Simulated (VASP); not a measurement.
# RbNa3Te2 (P-3m1) in VASP: notebook, part 2 of 2

VASP 6.6.1. The steps go on from the part before.

### Step 3. Single point, PBE

This run uses another cell than the first one, of 34.09 Å³/atom.

File INCAR:

```
SYSTEM = RbNa3Te2
PREC = Accurate ; ENCUT = 520
EDIFF = 1E-6 ; ISMEAR = 0
SIGMA = 0.1 ; LREAL = .FALSE.
LASPH = .TRUE. ; NELM = 60
ALGO = Normal ; ISIF = 2
LWAVE = .FALSE. ; LCHARG = .FALSE.
GGA = PE ; NBANDS = 30
```

File KPOINTS:

```
Automatic mesh
0
G
  6 6 2
  0 0 0
```

File POSCAR:

```
RbNa3Te2
1.0
    5.2213324085      0.0000000000      0.0000000000
   -2.6106662042      4.5218065073      0.0000000000
    0.0000000000      0.0000000000      8.6634238037
Rb Na Te
1 3 2
Direct
    0.0000000000      0.0000000000      0.0000000000
    0.3333333333      0.6666666667      0.3409155323
    0.6666666667      0.3333333333      0.6590844677
    0.0000000000      0.0000000000      0.5000000000
    0.3333333333      0.6666666667      0.7156549799
    0.6666666667      0.3333333333      0.2843450201
```

Potentials or basis: VASP PAW PBE potentials, release 64 (Rb_sv, Na_pv, Te).

Started as:

```console
cat potpaw_PBE.64/Rb_sv/POTCAR potpaw_PBE.64/Na_pv/POTCAR potpaw_PBE.64/Te/POTCAR > POTCAR
mpirun -np 1 vasp_std > vasp.out
```

Run time: 2.4 min. Hardware: 1 thread of Intel Xeon 8259CL, shared host; peak memory 0.34 GiB.

It converged, with:

```yaml
Free_energy: -16.7823 eV
Pressure: 0.2 GPa
Largest_force: 0.010 eV/Å
Band_gap_on_the_k_mesh: 1.74 eV
```

Forces in eV/Å, atoms in the order of the input:
```
Rb   0.000  0.000  0.000
Na   0.000  0.000  0.000
Na   0.000  0.000  0.000
Na   0.000  0.000  0.000
Te   0.000  0.000  0.010
Te   0.000  0.000 -0.010
```

Stress tensor (GPa, compression positive):
```
0.34 0.00 0.00
0.00 0.34 0.00
0.00 0.00 0.00
```

Levels at points of the mesh, in eV from the valence-band top:
| k point | band 17 | band 18 | band 19 | band 20 | band 21 | band 22 | band 23 | band 24 | band 25 | band 26 |
| --- | --- | --- | --- | --- | --- | --- | --- | --- | --- | --- |
| (0.00, 0.00, 0.00) | -0.56 | -0.56 | -0.23 | -0.23 | 0.00 | 1.74 | 3.18 | 4.21 | 4.99 | 4.99 |
| (0.50, 0.00, 0.00) | -1.62 | -0.87 | -0.79 | -0.52 | -0.48 | 2.64 | 3.66 | 4.31 | 5.04 | 5.45 |
| (0.00, 0.00, 0.50) | -0.77 | -0.46 | -0.46 | -0.34 | -0.34 | 2.74 | 2.94 | 4.24 | 4.52 | 4.52 |
| (0.50, 0.00, 0.50) | -1.87 | -0.91 | -0.70 | -0.43 | -0.32 | 2.86 | 3.46 | 3.64 | 4.53 | 5.38 |

Caveat: spin-orbit coupling is left out, which moves the levels of the heavy elements.

### Step 4. Single point, PBE (30.26 Å³/atom)

This run uses another cell than the first one, of 30.26 Å³/atom.

File INCAR:

```
SYSTEM = RbNa3Te2
ALGO = Normal
EDIFF = 1E-7
ENCUT = 520
GGA = PE
ISIF = 2
ISMEAR = 0
LASPH = .TRUE.
LCHARG = .FALSE.
LREAL = .FALSE.
LWAVE = .FALSE.
NBANDS = 30
NELM = 60
PREC = Accurate
SIGMA = 0.02
```

File KPOINTS:

```
k-points
0
G
  6 6 4
  0 0 0
```

File POSCAR:

```
RbNa3Te2
1.0
    5.1188602841      0.0000000000      0.0000000000
   -2.5594301421      4.4330630445      0.0000000000
    0.0000000000      0.0000000000      8.0020226091
Rb Na Te
1 3 2
Direct
    0.0000000000      0.0000000000      0.0000000000
    0.3333333333      0.6666666667      0.3296237634
    0.6666666667      0.3333333333      0.6703762366
    0.0000000000      0.0000000000      0.5000000000
    0.3333333333      0.6666666667      0.7253823670
    0.6666666667      0.3333333333      0.2746176330
```

Started as:

```console
cat potpaw_PBE.64/Rb_sv/POTCAR potpaw_PBE.64/Na_pv/POTCAR potpaw_PBE.64/Te/POTCAR > POTCAR
mpirun -np 1 vasp_std > vasp.out
```

Run time: 3.4 min. Hardware: 1 thread of Intel Xeon 8259CL, shared host; peak memory 0.36 GiB.

Results (log left out):

```yaml
Free_energy: -16.6128 eV
Pressure: 2.5 GPa
Largest_force: 0.008 eV/Å
Band_gap_on_the_k_mesh: 1.87 eV
```

Forces in eV/Å, atoms in the order of the input:
```
Rb   0.000  0.000  0.000
Na   0.000  0.000 -0.008
Na   0.000  0.000  0.008
Na   0.000  0.000  0.000
Te   0.000  0.000 -0.007
Te   0.000  0.000  0.007
```

Levels at points of the mesh, in eV from the valence-band top:
```csv
k point,band 19,band 20,band 21,band 22,band 23,band 24
"(0.00, 0.00, 0.00)",-0.42,-0.42,0.00,1.87,3.18,4.28
"(0.50, 0.00, 0.00)",-1.01,-0.75,-0.72,2.43,3.76,4.50
"(0.00, 0.00, 0.50)",-0.69,-0.63,-0.63,2.94,3.00,4.24
"(0.50, 0.00, 0.50)",-0.87,-0.64,-0.44,2.83,3.31,3.79
```

Caveat: spin-orbit coupling is left out, which moves the levels of the heavy elements.

### Step 5. Single point, PBE (31.30 Å³/atom)

This run uses another cell than the first one, of 31.30 Å³/atom.

File INCAR:

```
SYSTEM = RbNa3Te2
PREC = Accurate
ENCUT = 520
EDIFF = 1E-6
ISMEAR = 0
SIGMA = 0.02
LREAL = .FALSE.
LASPH = .TRUE.
NELM = 80
ALGO = Normal
ISIF = 2
LWAVE = .FALSE.
LCHARG = .FALSE.
GGA = PE
NBANDS = 30
```

File KPOINTS:

```
Automatic mesh
0
G
  6 6 4
  0 0 0
```

File POSCAR:

```
RbNa3Te2
1.0
    5.1506605208      0.0000000000      0.0000000000
   -2.5753302604      4.4606028573      0.0000000000
    0.0000000000      0.0000000000      8.1729566059
Rb Na Te
1 3 2
Direct
    0.0000000000      0.0000000000      0.0000000000
    0.3333333333      0.6666666667      0.3331356337
    0.6666666667      0.3333333333      0.6668643663
    0.0000000000      0.0000000000      0.5000000000
    0.3333333333      0.6666666667      0.7230715415
    0.6666666667      0.3333333333      0.2769284585
```

Started as:

```console
cat potpaw_PBE.64/Rb_sv/POTCAR potpaw_PBE.64/Na_pv/POTCAR potpaw_PBE.64/Te/POTCAR > POTCAR
mpirun -np 1 vasp_std > vasp.out
```

Run time: 3.2 min. Hardware: 1 thread of Intel Xeon 8259CL, shared host; peak memory 0.36 GiB.

Results (log left out):

```yaml
Free_energy: -16.6937 eV
Pressure: 1.7 GPa
Largest_force: 0.006 eV/Å
Band_gap_on_the_k_mesh: 1.83 eV
```

Forces on the atoms (eV/Å):
```
Rb   0.000  0.000  0.000
Na   0.000  0.000 -0.006
Na   0.000  0.000  0.006
Na   0.000  0.000  0.000
Te   0.000  0.000 -0.006
Te   0.000  0.000  0.006
```

Levels at points of the mesh, in eV from the valence-band top:
```
           k point  band 19  band 20  band 21  band 22  band 23  band 24
(0.00, 0.00, 0.00)    -0.37    -0.37     0.00     1.83     3.18     4.28
(0.50, 0.00, 0.00)    -0.95    -0.68    -0.65     2.49     3.73     4.45
(0.00, 0.00, 0.50)    -0.62    -0.55    -0.55     2.92     2.94     4.32
(0.50, 0.00, 0.50)    -0.82    -0.58    -0.41     2.84     3.36     3.75
```

Caveat: spin-orbit coupling is left out, which moves the levels of the heavy elements.

### Step 6. Single point, PBE (32.33 Å³/atom)

This run uses another cell than the first one, of 32.33 Å³/atom.

File INCAR:

```
PREC     = Accurate       # precision mode
ENCUT    = 520            # plane-wave cutoff, eV
EDIFF    = 1E-7           # SCF threshold, eV
ISMEAR   = 0              # smearing method
SIGMA    = 0.02           # smearing width, eV
LREAL    = False          # projectors in reciprocal space
LASPH    = True           # aspherical terms in the spheres
NELM     = 60             # most SCF steps
ALGO     = Normal         # electronic algorithm
ISIF     = 2              # what is computed and relaxed
LWAVE    = False          # write WAVECAR
LCHARG   = False          # write CHGCAR
GGA      = PE             # functional
NBANDS   = 30             # bands
```

File KPOINTS:

```
Automatic mesh
0
Gamma
  6 6 4
```

File POSCAR:

```
RbNa3Te2
1.0
    5.1851776733      0.0000000000      0.0000000000
   -2.5925888366      4.4904955882      0.0000000000
    0.0000000000      0.0000000000      8.3303686833
Rb Na Te
1 3 2
Direct
    0.0000000000      0.0000000000      0.0000000000
    0.3333333333      0.6666666667      0.3359899966
    0.6666666667      0.3333333333      0.6640100034
    0.0000000000      0.0000000000      0.5000000000
    0.3333333333      0.6666666667      0.7207499457
    0.6666666667      0.3333333333      0.2792500543
```

Potentials or basis: VASP PAW PBE potentials, release 64 (Rb_sv, Na_pv, Te).

Started as:

```console
cat potpaw_PBE.64/Rb_sv/POTCAR potpaw_PBE.64/Na_pv/POTCAR potpaw_PBE.64/Te/POTCAR > POTCAR
mpirun -np 1 vasp_std > vasp.out
```

Run time: 4.3 min. Hardware: 1 thread of Intel Xeon 8259CL, shared host; peak memory 0.37 GiB.

It converged, with:

- Free energy: -16.7471 eV
- Pressure: 1.1 GPa
- Largest force: 0.006 eV/Å
- Band gap on the k mesh: 1.78 eV

Forces on the atoms (eV/Å):
```
Rb   0.000  0.000  0.000
Na   0.000  0.000 -0.006
Na   0.000  0.000  0.006
Na   0.000  0.000  0.000
Te   0.000  0.000 -0.003
Te   0.000  0.000  0.003
```

Levels at points of the mesh, in eV from the valence-band top:
```tsv
k point	band 19	band 20	band 21	band 22	band 23	band 24
(0.00, 0.00, 0.00)	-0.32	-0.32	0.00	1.78	3.16	4.27
(0.50, 0.00, 0.00)	-0.89	-0.62	-0.59	2.54	3.70	4.40
(0.00, 0.00, 0.50)	-0.57	-0.48	-0.48	2.84	2.93	4.38
(0.50, 0.00, 0.50)	-0.77	-0.53	-0.38	2.84	3.40	3.71
```

Caveat: spin-orbit coupling is left out, which moves the levels of the heavy elements. A k mesh can miss the band edges.

### Step 7. The runs side by side

```tsv
cell	k mesh	smearing	gap on the mesh (eV)	pressure (GPa)	largest force (eV/Å)
a = 4.361, b = 4.361, c = 10.758 Å, angles 90.0, 90.0, 120.0°, 6 atoms, atomic positions A	6 × 6 × 2	gaussian 0.1 eV	none	3.8	1.49
a = 5.221, b = 5.221, c = 8.663 Å, angles 90.0, 90.0, 120.0°, 6 atoms, atomic positions B	6 × 6 × 2	gaussian 0.1 eV	1.74	0.2	0.01
a = 5.119, b = 5.119, c = 8.002 Å, angles 90.0, 90.0, 120.0°, 6 atoms, atomic positions C	6 × 6 × 4	gaussian 0.02 eV	1.87	2.5	0.01
a = 5.151, b = 5.151, c = 8.173 Å, angles 90.0, 90.0, 120.0°, 6 atoms, atomic positions D	6 × 6 × 4	gaussian 0.02 eV	1.83	1.7	0.01
a = 5.185, b = 5.185, c = 8.330 Å, angles 90.0, 90.0, 120.0°, 6 atoms, atomic positions E	6 × 6 × 4	gaussian 0.02 eV	1.78	1.1	0.01
```

Alike in all rows: task single point; level PBE; potentials or basis VASP PAW PBE potentials, release 64 (Rb_sv, Na_pv, Te); no spin polarisation; cutoff (eV) 520.

Caveats: spin-orbit coupling is left out, which moves the levels of the heavy elements; the stress differs along the axes, from -1 to 6 GPa (at least some runs); semilocal functionals underestimate gaps, and a narrow one can read as zero (at least some runs); forces of over 1 eV/Å act on the atoms, so gaps and moduli don't describe the material at rest (at least some runs).

Absolute energies hang on the potentials; compare differences alone.
